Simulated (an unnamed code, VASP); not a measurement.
## In3Se in VASP and in the unnamed code

```
In Se
1.0
     4.26881    0.00000    0.00000
    -2.13440    3.69689    0.00000
     0.00000    0.00000    8.92909
In Se
3 1
Direct
  0.00000 0.00000 0.28271
  0.00000 0.00000 0.71729
  0.66667 0.33333 0.50000
  0.00000 0.00000 0.00000
```

Alike in both runs: functional PBE; k mesh 12 × 12 × 6; occupations gaussian, width 0.1 eV; no spin polarisation.

The unnamed code relaxed the structure, and its values are those at the end. VASP's run is a single point on that final structure, the one shown.

|  | VASP | unnamed code |
| --- | --- | --- |
| version | VASP 6.6.1 | unnamed code |
| potentials or method | VASP PAW PBE potentials, release 64 (In_d, Se) | scalar-relativistic, plane waves, PAW |
| plane-wave cutoff (eV) | 520 | 420 |
| valence electrons in the cell | 45 | 55 |

```tsv
	VASP	unnamed code	unnamed code less VASP
gap on the k mesh at the Fermi level (eV)	none	none	-
pressure (GPa)	0.0	0.0	+0.02
```

A gap of «none» marks a metal or a gap that the smearing closes. VASP's potentials hold 45 valence electrons a cell and the unnamed code's 55, so a difference there can come from the potentials and not from the codes.

Time and hardware:

- unnamed code: 6.7 min of wall time on 1 thread of an AMD EPYC 7R43 (Zen 3), started by `dft run input.yaml --threads 1 --pin off --max-ram 2560MiB --backend cpu --events-out ev --progress --plain --runs-dir out`.

Each run was timed once on a host shared with other jobs, which can slow it. The unnamed code's time covers its whole relaxation, of 8 steps. The unnamed code was a development build.
